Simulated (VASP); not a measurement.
BiTe3: single point with PBE

The system is BiTe3.

```xyz
8
Lattice="3.9894 2.3033 4.7832 -3.9894 2.3033 4.7832 0.0000 -4.6066 4.7832" Properties=species:S:1:pos:R:3 pbc="T T T"
Bi    0.0000    0.0000   11.6110
Bi    0.0000    0.0000    2.7386
Te   -0.7437   -2.2502    5.7474
Te   -1.5768    1.7692    5.7474
Te    2.3206    0.4810    5.7474
Te    0.7437    2.2502    8.6023
Te    1.5768   -1.7692    8.6023
Te   -2.3206   -0.4810    8.6023
```

```json
{
 "Program": "VASP 6.6.1",
 "Task": "single point",
 "Functional": "PBE",
 "Potentials or basis": "VASP PAW PBE potentials, release 64 (Bi_d, Te)",
 "Cutoff": "500 eV",
 "k mesh": "3 × 3 × 3",
 "Occupations": "gaussian, width 0.2 eV",
 "Spin": "no spin polarisation",
 "Dipole correction": "no",
 "Further INCAR settings": "ALGO = Normal; EDIFF = 1e-06; NBANDS = 43"
}
```

```
Pressure               : 0.2 GPa
Largest force          : 0.015 eV/Å
Band gap on the k mesh : zero (bands 33 and 34 overlap by 1.12 eV)
```

Forces on the atoms (eV/Å):
```
Bi   0.000  0.000 -0.010
Bi   0.000  0.000  0.010
Te  -0.004 -0.010  0.010
Te  -0.006  0.008  0.010
Te   0.010  0.001  0.010
Te   0.004  0.010 -0.010
Te   0.006 -0.008 -0.010
Te  -0.010 -0.001 -0.010
```

Stress tensor (GPa, compression positive):
```
0.24 0.00 0.00
0.00 0.24 0.00
0.00 0.00 0.06
```

Levels at points of the mesh, in eV from the Fermi level:
```csv
k point,band 29,band 30,band 31,band 32,band 33,band 34,band 35,band 36,band 37,band 38
"(0.00, 0.00, 0.00)",-1.84,-1.84,-0.08,0.96,0.96,1.11,1.11,1.42,2.48,2.48
```

Wall time 110 s on 1 thread of Intel Xeon 8481C (shared host), peak memory 0.34 GiB.

Caveat: spin-orbit coupling is left out, which moves the levels of the heavy elements.
